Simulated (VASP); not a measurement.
Wanted: the native input for a VASP 6.6.1 run.

```
Task                   : single point
Functional             : PBE
Potentials or basis    : VASP PAW PBE potentials, release 64 (Pd, P, La)
Cutoff                 : 500 eV
k mesh                 : 4 × 4 × 4
Occupations            : fermi-dirac, width 0.1 eV
Spin                   : collinear spin, zero start
Starting moments       : [0.0, 0.0, 0.0, 0.0, 0.0] μB
Dipole correction      : no
Further INCAR settings : ALGO = Normal; EDIFF = 1e-06; NBANDS = 30
```

The structure of LaP3Pd lies in POSCAR:

```
LaP3Pd
1.0
    4.3487070000      0.0000000000      0.0000000000
    0.0000000000      4.3487070000      0.0000000000
    0.0000000000      0.0000000000      4.3487070000
Pd P La
1 3 1
Direct
    0.0000000000      0.0000000000      0.0000000000
    0.5000000000      0.0000000000      0.0000000000
    0.0000000000      0.5000000000      0.0000000000
    0.0000000000      0.0000000000      0.5000000000
    0.5000000000      0.5000000000      0.5000000000
```

The input as run:

INCAR

```
SYSTEM = LaP3Pd
PREC     = Accurate       ! precision mode
ENCUT    = 500            ! plane-wave cutoff, eV
EDIFF    = 1E-6           ! SCF threshold, eV
ISMEAR   = -1             ! smearing method
SIGMA    = 0.1            ! smearing width, eV
LREAL    = .False.        ! projectors in reciprocal space
LASPH    = .True.         ! aspherical terms in the spheres
NELM     = 200            ! most SCF steps
ALGO     = Normal         ! electronic algorithm
ISIF     = 2              ! what is computed and relaxed
LWAVE    = .False.        ! write WAVECAR
LCHARG   = .True.         ! write CHGCAR
ISPIN    = 2              ! spin polarisation
MAGMOM   = 0 0 0 0 0      ! initial moments
LORBIT   = 11             ! projections on sites
LMAXMIX  = 6              ! l up to which the mixer works
GGA      = PE             ! functional
LELF     = .True.         ! ELF
LVHAR    = .True.       
NBANDS   = 30             ! bands
GGA_COMPAT= .False.
```

KPOINTS

```
Automatic mesh
0
Gamma
  4 4 4
  0 0 0
```

Potentials or basis: VASP PAW PBE potentials, release 64 (Pd, P, La).

Launch:

```console
$ cat potpaw_PBE.64/Pd/POTCAR potpaw_PBE.64/P/POTCAR potpaw_PBE.64/La/POTCAR > POTCAR
$ mpirun -np 1 vasp_std > vasp.out
```

It gave:

* Pressure: 39.5 GPa
* Band gap on the k mesh: zero (filled and empty bands overlap)
* Net moment: 0.00 μB per cell
* Valence electrons inside the program's atomic spheres: Pd 10.82; P 2.54; La 8.65

Caveat: the k points lie up to 0.36 Å⁻¹ apart, too coarse for converged energies and pressures of a metal; spin-orbit coupling is left out, which moves the levels of the heavy elements.

Wall time 60 s on 1 thread of Intel(R) Xeon(R) Platinum 8259CL CPU @ 2.50GHz (Skylake/Cascade Lake) (shared host), peak memory 0.23 GiB.
